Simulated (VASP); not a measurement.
# AlCo2 (Fd-3m) in VASP: single point with PBE

Aim: the single point of AlCo2 with PBE.

Everything below comes from runs of VASP 6.6.1. Logs are shortened: lines on timing, memory, paths and dates and some standing lists are left out, and cuts for length are marked.

### Step 1. The cell of the first run

Symmetry: Fd-3m, No. 227, cubic system. The conventional cell has a = 6.608 Å, b = 6.608 Å, c = 6.608 Å, α = 90.00°, β = 90.00°, γ = 90.00°. Within 3.6 Å of Al (site symmetry -43m) lie 12 Co at 2.74 Å and 4 Al at 2.86 Å. Within 3.1 Å of Co (site symmetry -3m) lie 6 Co at 2.34 Å and 6 Al at 2.74 Å.

The cell was generated, and may not be a known phase.

### Step 2. Single point, PBE, collinear spin, ferromagnetic start

Input file INCAR:

```
PREC     = Accurate       # precision mode
ENCUT    = 690            # plane-wave cutoff, eV
EDIFF    = 1E-6           # SCF threshold, eV
ISMEAR   = 0              # smearing method
SIGMA    = 0.1            # smearing width, eV
LREAL    = F              # projectors in reciprocal space
LASPH    = T              # aspherical terms in the spheres
NELM     = 200            # most SCF steps
ALGO     = Normal         # electronic algorithm
ISIF     = 2              # what is computed and relaxed
LWAVE    = F              # write WAVECAR
LCHARG   = F              # write CHGCAR
ISPIN    = 2              # spin polarisation
MAGMOM   = 0 0 3 3 3 3    # initial moments
LORBIT   = 11             # projections on sites
LMAXMIX  = 4              # l up to which the mixer works
GGA      = PE             # functional
NBANDS   = 50             # bands
GGA_COMPAT= F
```

Input file KPOINTS:

```
regular mesh
0
Gamma
  4 4 4
```

Input file POSCAR:

```
AlCo2
1.0
    0.0000000000      3.3039416700      3.3039416700
    3.3039416700      0.0000000000      3.3039416700
    3.3039416700      3.3039416700      0.0000000000
Al Co
2 4
Direct
    0.0000000000      0.0000000000      0.0000000000
    0.2500000000      0.2500000000      0.2500000000
    0.6250000000      0.6250000000      0.6250000000
    0.1250000000      0.6250000000      0.6250000000
    0.6250000000      0.6250000000      0.1250000000
    0.6250000000      0.1250000000      0.6250000000
```

Potentials or basis: VASP PAW PBE potentials, release 64 (Al, Co_sv).

On the command line:

```bash
> cat potpaw_PBE.64/Al/POTCAR potpaw_PBE.64/Co_sv/POTCAR > POTCAR
> mpirun -np 1 vasp_std > vasp.out
```

OUTCAR:

```text
PREC = Accurate
   ENCUT = 690
   EDIFF = 1E-6
   ISMEAR = 0
   LREAL = F
   LASPH = T
   NELM = 200
   ISIF = 2
   ISPIN = 2
   LORBIT = 11
   GGA = PE

 ion  position               nearest neighbor table
   1  0.000  0.000  0.000-   3 2.74   5 2.74   6 2.74   3 2.74   4 2.74   5 2.74   3 2.74   4 2.74
                             6 2.74   4 2.74   5 2.74   6 2.74   2 2.86   2 2.86   2 2.86   2 2.86
   2  0.250  0.250  0.250-   4 2.74   5 2.74   6 2.74   3 2.74   4 2.74   6 2.74   3 2.74   4 2.74
                             5 2.74   3 2.74   5 2.74   6 2.74   1 2.86   1 2.86   1 2.86   1 2.86
   3  0.625  0.625  0.625-   4 2.34   5 2.34   6 2.34   5 2.34   6 2.34   4 2.34   1 2.74   2 2.74
                             1 2.74   2 2.74   1 2.74   2 2.74
   4  0.125  0.625  0.625-   3 2.34   5 2.34   6 2.34   3 2.34   5 2.34   6 2.34   2 2.74   1 2.74
                             1 2.74   2 2.74   2 2.74   1 2.74
   5  0.625  0.625  0.125-   3 2.34   3 2.34   4 2.34   6 2.34   6 2.34   4 2.34   1 2.74   2 2.74
                             1 2.74   2 2.74   1 2.74   2 2.74
   6  0.625  0.125  0.625-   3 2.34   5 2.34   3 2.34   4 2.34   5 2.34   4 2.34   2 2.74   1 2.74
                             2 2.74   2 2.74   1 2.74   1 2.74

  LATTYP: Found a face centered cubic cell.
 ALAT       =     6.6078833400

  Lattice vectors:

 A1 = (   0.0000000000,   3.3039416700,   3.3039416700)
 A2 = (   3.3039416700,   0.0000000000,   3.3039416700)
 A3 = (   3.3039416700,   3.3039416700,   0.0000000000)

Analysis of symmetry for initial positions (statically):
=====================================================================
 Subroutine PRICEL returns:
 Original cell was already a primitive cell.

 Routine SETGRP: Setting up the symmetry group for a
 face centered cubic supercell.

 Subroutine GETGRP returns: Found 48 space group operations
 (whereof 24 operations were pure point group operations)
 out of a pool of 48 trial point group operations.

The static configuration has the point symmetry T_d .
 The point group associated with its full space group is O_h .

Analysis of symmetry for dynamics (positions and initial velocities):
=====================================================================
 Subroutine PRICEL returns:
 Original cell was already a primitive cell.

 Routine SETGRP: Setting up the symmetry group for a
 face centered cubic supercell.

 Subroutine GETGRP returns: Found 48 space group operations
 (whereof 24 operations were pure point group operations)
 out of a pool of 48 trial point group operations.

The dynamic configuration has the point symmetry T_d .
 The point group associated with its full space group is O_h .

Analysis of structural, dynamic, and magnetic symmetry:
=====================================================================
 Subroutine PRICEL returns:
 Original cell was already a primitive cell.

 Routine SETGRP: Setting up the symmetry group for a
 face centered cubic supercell.

 Subroutine GETGRP returns: Found 48 space group operations
 (whereof 24 operations were pure point group operations)
 out of a pool of 48 trial point group operations.

The overall configuration has the point symmetry T_d .
 The point group associated with its full space group is O_h .

 Subroutine INISYM returns: Found 48 space group operations
 (whereof 24 operations are pure point group operations),
 and found     1 'primitive' translations

----------------------------------------------------------------------------------------

                                     Primitive cell

  volume of cell :      72.1319

  direct lattice vectors                    reciprocal lattice vectors
     0.000000000  3.303941670  3.303941670    -0.151334391  0.151334391  0.151334391
     3.303941670  0.000000000  3.303941670     0.151334391 -0.151334391  0.151334391
     3.303941670  3.303941670  0.000000000     0.151334391  0.151334391 -0.151334391

  length of vectors
     4.672479119  4.672479119  4.672479119     0.262118854  0.262118854  0.262118854

  position of ions in fractional coordinates (direct lattice)
     0.000000000  0.000000000  0.000000000
     0.250000000  0.250000000  0.250000000
     0.625000000  0.625000000  0.625000000
     0.125000000  0.625000000  0.625000000
     0.625000000  0.625000000  0.125000000
     0.625000000  0.125000000  0.625000000
[... 47 lines left out ...]
   number of dos      NEDOS =    301   number of ions     NIONS =      6
   total plane-waves  NPLWV =  64000
   dimension x,y,z NGX =    40 NGY =   40 NGZ =   40
   dimension x,y,z NGXF=    80 NGYF=   80 NGZF=   80
   ions per type =               2   4
   NGX,Y,Z   is equivalent  to a cutoff of  14.23, 14.23, 14.23 a.u.
   NGXF,Y,Z  is equivalent  to a cutoff of  28.46, 28.46, 28.46 a.u.
 SYSTEM =  unknown system
   PREC   = accura    normal or accurate (medium, high low for compatibility)
   ISTART =      0    job   : 0-new  1-cont  2-samecut
   ICHARG =      2    charge: 1-file 2-atom 10-const
   ISPIN  =      2    spin polarized calculation?
   LNONCOLLINEAR =      F non collinear calculations
   LSORBIT =      F    spin-orbit coupling
   LASPH  =      T    aspherical Exc in radial PAW
   ENCUT  =  690.0 eV  50.71 Ry    7.12 a.u.  10.01 10.01 10.01*2*pi/ulx,y,z
   NELM   =    200;   NELMIN=  2; NELMDL= -5     # of ELM steps
   EDIFF  = 0.1E-05   stopping-criterion for ELM
   LREAL  =      F    real-space projection
   EDIFFG = 0.1E-04   stopping-criterion for IOM
   NSW    =      0    number of steps for IOM
   IBRION =     -1    ionic relax: 0-MD 1-quasi-New 2-CG
   NFREE  =      0    steps in history (QN), initial steepest desc. (CG)
   ISIF   =      2    stress and relaxation
   ISYM   =      2    0-nonsym 1-usesym 2-fastsym
   POTIM  = 0.5000    time-step for ionic-motion
   TEBEG  =    0.0;   TEEND  =   0.0 temperature during run
   PSTRESS=    0.0 pullay stress
   NELECT =      74.0000    total number of electrons
   NUPDOWN=      -1.0000    fix difference up-down
   EMIN   =  10.00;   EMAX   =-10.00  energy-range for DOS
   EFERMI =   0.00;   METHOD = LEGACY
   ISMEAR =     0;   SIGMA  =   0.10  broadening in eV -4-tet -1-fermi 0-gaus
   EFERMI_NEDOS =   21; number of points for ismear=-14 and -15
   IALGO  =     38    algorithm
   IMIX   =      4    mixing-type and parameters
     AMIX     =   0.40;   BMIX     =  1.00
     AMIX_MAG =   1.60;   BMIX_MAG =  1.00
  volume/ion in A,a.u.               =      12.02        81.13
  Fermi-wavevector in a.u.,A,eV,Ry     =   1.651111  3.120148 37.091778  2.726169
  Thomas-Fermi vector in A             =   2.739946
   LORBIT       =     11    0 simple, 1 ext, 2 COOP (PROOUT), +10 PAW based schemes
   GGA     = PE    functional components
   LHFCALC =     F    Hartree Fock is set to
   AEXX    =    0.0000 exact exchange contribution
   IVDW    =     0    specifies the selected vdW correction
   LEPSILON=     F    determine dielectric tensor
   LRPA    =     F    only Hartree local field effects (RPA)
 spin polarized calculation
 Gauss-broadening in eV      SIGMA  =   0.10
  energy-cutoff  :      690.00
  volume of cell :       72.13
 maximum number of plane-waves:      2996
   NGX = 21   NGY = 21   NGZ = 21

 number of electron      74.0000000 magnetization      12.0000000

 number of electron      73.9999955 magnetization       4.1085417

 Free energy of the ion-electron system (eV)
  ---------------------------------------------------
  ext. energy  EPLUGINS =         0.00000000
  ---------------------------------------------------
  free energy    TOTEN  =       -36.79595403 eV

  energy without entropy =      -36.74147894  energy(sigma->0) =      -36.76871648

 E-fermi :  10.9810     XC(G=0): -12.5976

 val. band max:       10.9806009835   @ k =   0.0000   0.0000   0.0000
 cond. band min:      10.9961291270   @ k =   0.2500   0.0000   0.0000
 fundamental gap:      0.0155281435
 Fermi energy:        10.9810243546

 spin component 1

 k-point     1 :       0.0000    0.0000    0.0000
  band No.  band energies     occupation
      1     -84.7854      1.00000
      2     -84.7050      1.00000
      3     -84.7050      1.00000
      4     -84.7050      1.00000
      5     -48.5015      1.00000
      6     -48.1527      1.00000
[... 405 lines left out ...]
     48      19.6070      0.00000
     49      20.5666      0.00000
 Fermi energy:        10.9810243546

 spin component 2

 k-point     1 :       0.0000    0.0000    0.0000
  band No.  band energies     occupation
      1     -83.4723      1.00000
      2     -83.3887      1.00000
      3     -83.3887      1.00000
      4     -83.3887      1.00000
      5     -47.1483      1.00000
      6     -46.8526      1.00000
[... 405 lines left out ...]
     48      19.6791      0.00000
     49      20.7960      0.00000
 [bands above 49 left out]

------------------------ aborting loop because EDIFF is reached ----------------------------------------

  FORCE on cell =-STRESS in cart. coord.  units (eV):
  Direction    XX          YY          ZZ          XY          YZ          ZX
  --------------------------------------------------------------------------------------
  -------------------------------------------------------------------------------------
  Total        0.1431641      0.1431641      0.1431641     -0.0000000     -0.0000000     -0.0000000
  in kB        3.1799306      3.1799306      3.1799306     -0.0000000     -0.0000000     -0.0000000
  external PRESSURE =       3.1799306 kB  Pullay stress =       0.0000000 kB

 VOLUME and BASIS-vectors are now :
 -----------------------------------------------------------------------------
  energy-cutoff  :      690.00
  volume of cell :       72.13
      direct lattice vectors                 reciprocal lattice vectors
     0.000000000  3.303941670  3.303941670    -0.151334391  0.151334391  0.151334391
     3.303941670  0.000000000  3.303941670     0.151334391 -0.151334391  0.151334391
     3.303941670  3.303941670  0.000000000     0.151334391  0.151334391 -0.151334391

 POSITION                                       TOTAL-FORCE (eV/Angst)
 -----------------------------------------------------------------------------------
      0.00000      0.00000      0.00000        -0.000000     -0.000000     -0.000000
      1.65197      1.65197      1.65197         0.000000      0.000000      0.000000
      4.12993      4.12993      4.12993         0.000000     -0.000000      0.000000
      4.12993      2.47796      2.47796         0.000000     -0.000000      0.000000
      2.47796      2.47796      4.12993         0.000000     -0.000000      0.000000
      2.47796      4.12993      2.47796         0.000000     -0.000000      0.000000
 -----------------------------------------------------------------------------------
    total drift:                                0.000000      0.000000      0.000000

  FREE ENERGIE OF THE ION-ELECTRON SYSTEM (eV)
  ---------------------------------------------------
  free  energy   TOTEN  =       -36.7959540301 eV

  energy  without entropy=      -36.7414789383  energy(sigma->0) =      -36.76871648

 total charge

# of ion       s       p       d       tot
------------------------------------------
    1        0.372   0.346   0.000   0.718
    2        0.372   0.346   0.000   0.718
    3        2.259   6.134   6.742  15.135
    4        2.259   6.134   6.742  15.135
    5        2.259   6.134   6.742  15.135
    6        2.259   6.134   6.742  15.135
--------------------------------------------------
tot          9.780  25.227  26.967  61.974

 magnetization (x)

# of ion       s       p       d       tot
------------------------------------------
    1        0.009  -0.024   0.000  -0.015
    2        0.009  -0.024   0.000  -0.015
    3        0.001  -0.002   1.084   1.083
    4        0.001  -0.002   1.084   1.083
    5        0.001  -0.002   1.084   1.083
    6        0.001  -0.002   1.084   1.083
--------------------------------------------------
tot          0.023  -0.057   4.335   4.302
```

Run time: 2.8 min. Hardware: 1 thread of Intel Xeon Platinum 8375C at 2.90GHz (Ice Lake), shared host; peak memory 0.31 GiB.

Results:

| Quantity | Value |
| --- | --- |
| Free energy | -36.7960 eV |
| Pressure | 0.3 GPa |
| Net moment | 4.11 μB per cell |
| Site moments | Al -0.01; Co +1.08 μB |
| Valence electrons inside the program's atomic spheres | Al 0.72; Co 15.13 |

Levels at points of the mesh, in eV from the Fermi level:
Spin up:
| k point | band 36 | band 37 | band 38 | band 39 | band 40 | band 41 | band 42 | band 43 |
| --- | --- | --- | --- | --- | --- | --- | --- | --- |
| (0.00, 0.00, 0.00) | -0.53 | -0.53 | -0.09 | 0.26 | 0.26 | 0.26 | 2.99 | 2.99 |
| (0.50, 0.00, 0.00) | -1.15 | -1.15 | 0.20 | 0.20 | 0.26 | 0.88 | 2.05 | 2.81 |
| (0.50, 0.50, 0.00) | -1.21 | -1.12 | -1.12 | -0.25 | -0.25 | 0.67 | 0.67 | 7.73 |
Spin down:
```csv
k point,band 32,band 33,band 34,band 35,band 36,band 37,band 38,band 39
"(0.00, 0.00, 0.00)",0.00,0.00,0.04,0.04,0.04,0.22,0.22,1.30
"(0.50, 0.00, 0.00)",-1.36,-0.06,-0.06,-0.01,0.26,0.26,0.93,0.93
"(0.50, 0.50, 0.00)",-1.42,-0.93,-0.93,-0.03,-0.03,0.23,0.23,0.64
```

Caveat: the k points lie up to 0.41 Å⁻¹ apart.
